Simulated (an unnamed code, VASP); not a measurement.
# One calculation of PdCl4, two programs

```
CELL_PARAMETERS angstrom
4.92309 0.00000 0.00000
0.00000 4.92309 0.00000
0.00000 0.00000 6.28042
ATOMIC_POSITIONS crystal
Pd 0.50000 0.50000 0.94294
Cl 0.77223 0.77223 0.15691
Cl 0.22777 0.22777 0.15691
Cl 0.22777 0.77223 0.15691
Cl 0.77223 0.22777 0.15691
```

Alike in both runs: task relaxation of cell and atoms; functional PBE; k mesh 3 × 3 × 2; occupations gaussian, width 0.15 eV; no spin polarisation.

|  | VASP | unnamed code |
| --- | --- | --- |
| version | VASP 6.6.1 | unnamed code |
| potentials or method | VASP PAW PBE potentials, release 64 (Pd, Cl), cutoff 600 eV | scalar-relativistic, plane waves, PAW |
| valence electrons in the cell | 38 | 46 |

VASP gave:

| Quantity | Value |
| --- | --- |
| gap on the k mesh at the Fermi level, each at its own relaxed structure (eV) | none |
| relaxed volume (Å³/atom) | 39.46 |
| relaxed length of the cell vector where the two differ most in proportion (Å) | 4.713 |

Q: Estimate the unnamed code's values.

A: gap on the k mesh at the Fermi level, each at its own relaxed structure (eV): none; relaxed volume (Å³/atom): 38.41; relaxed length of the cell vector where the two differ most in proportion (Å): 4.920.

A gap of «none» marks a metal or a gap that the smearing closes. VASP's potentials hold 38 valence electrons a cell and the unnamed code's 46, so a difference there can come from the potentials and not from the codes.

The k mesh is coarse, so the values compare programs but aren't converged. Noted on VASP's run: the volume moved by over 15 %.

Time and hardware:

|  | VASP | unnamed code |
| --- | --- | --- |
| wall time | not given | 49 s |
| run on | 1 core | 1 thread |
| processor | Intel Xeon 8259CL | Arm Neoverse V2 |
| launch command | `mpirun -np 1 vasp_std > vasp.out` | `dft run input.yaml --threads 1 --pin off --max-ram 2560MiB --backend cpu --events-out ev --progress --plain --runs-dir out` |

Each time is that of a single run on a host shared with other jobs, which can slow it. The unnamed code's time covers its whole relaxation, of 16 steps. The unnamed code was a development build. These times show the scale of the cost.
